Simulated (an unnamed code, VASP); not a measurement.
## HfO2: VASP beside the unnamed code

INCAR

```
SYSTEM = HfO2
ALGO = Normal
EDIFF = 1E-6
EDIFFG = -0.005
ENCUT = 600
GGA = PE
IBRION = 2
ISIF = 3
ISMEAR = 0
IVDW = 12
LASPH = .True.
LCHARG = .False.
LREAL = .False.
LWAVE = .False.
NELM = 80
NSW = 100
PREC = Accurate
SIGMA = 0.02
```

The input KPOINTS:

```
k-points
0
Gamma
  6 6 6
  0 0 0
```

The input POSCAR:

```
HfO2
1.0
    3.5580193300      0.0000000000      0.0000000000
    0.0000000000      3.5580193300      0.0000000000
    0.0000000000      0.0000000000      5.1718612100
Hf O
2 4
Direct
    0.5000000000      0.5000000000      0.5000000000
    0.0000000000      0.0000000000      0.0000000000
    0.0000000000      0.5000000000      0.6972078800
    0.5000000000      0.0000000000      0.8027921200
    0.5000000000      0.0000000000      0.3027921200
    0.0000000000      0.5000000000      0.1972078800
```

Input for the unnamed code:

```yaml
crystal:
  lattice:
    - [3.55801933, 0.0, 0.0]
    - [0.0, 3.55801933, 0.0]
    - [0.0, 0.0, 5.17186121]
  atoms:
    - { symbol: Hf, position: [0.5, 0.5, 0.5] }
    - { symbol: Hf, position: [0.0, 0.0, 0.0] }
    - { symbol: O, position: [0.0, 0.5, 0.69720788] }
    - { symbol: O, position: [0.5, 0.0, 0.80279212] }
    - { symbol: O, position: [0.5, 0.0, 0.30279212] }
    - { symbol: O, position: [0.0, 0.5, 0.19720788] }
basis:
  ecutwfc: 420
kpoints:
  mp_grid: { grid: [6, 6, 6] }
hamiltonian:
  xc: pbe
  dispersion: d3bj
scf:
  occupations: { method: gaussian, width: 0.02 }
output:
  forces: true
  stress: true
  eigenvalues: true
relax:
  adjacent_minimum: "off"
  f_tol: 0.005
  max_steps: 80
  cell: { stress_tol: 0.05 }
```

Alike in both runs: task relaxation of cell and atoms; functional PBE; dispersion D3(BJ); k mesh 6 × 6 × 6; occupations gaussian, width 0.02 eV; no spin polarisation.

|  | VASP | unnamed code |
| --- | --- | --- |
| version | VASP 6.6.1 | unnamed code |
| potentials or method | VASP PAW PBE potentials, release 64 (Hf_pv, O) | scalar-relativistic, plane waves, PAW |
| plane-wave cutoff (eV) | 600 | 420 |
| valence electrons in the cell | 44 | 76 |

|  | VASP | unnamed code | unnamed code less VASP |
| --- | --- | --- | --- |
| gap on the k mesh at the Fermi level, each at its own relaxed structure (eV) | 4.69 | 4.67 | -0.017 |
| relaxed volume (Å³/atom) | 10.99 | 11.18 | +0.186 |
| relaxed length of the cell vector where the two differ most in proportion (Å) | 5.175 | 5.212 | +0.0377 |

VASP's potentials hold 44 valence electrons a cell and the unnamed code's 76, so a difference there can come from the potentials and not from the codes.

Neither program's run includes spin-orbit coupling.

Cost of the runs:

|  | VASP | unnamed code |
| --- | --- | --- |
| wall time | not given | 9.7 s |
| run on | 1 core | 4 threads |
| processor | Intel Xeon 6975P-C (Granite Rapids) | Intel Xeon 6975P-C (Granite Rapids) |
| launch command | `mpirun -np 1 vasp_std > vasp.out` | `dft run input.yaml --threads 4 --pin off --max-ram 10240MiB --backend cpu --events-out ev --progress --plain --runs-dir out` |

Each time is that of a single run on a shared host, so it is rough. The unnamed code's time covers its whole relaxation, of 9 steps. The unnamed code was a development build.
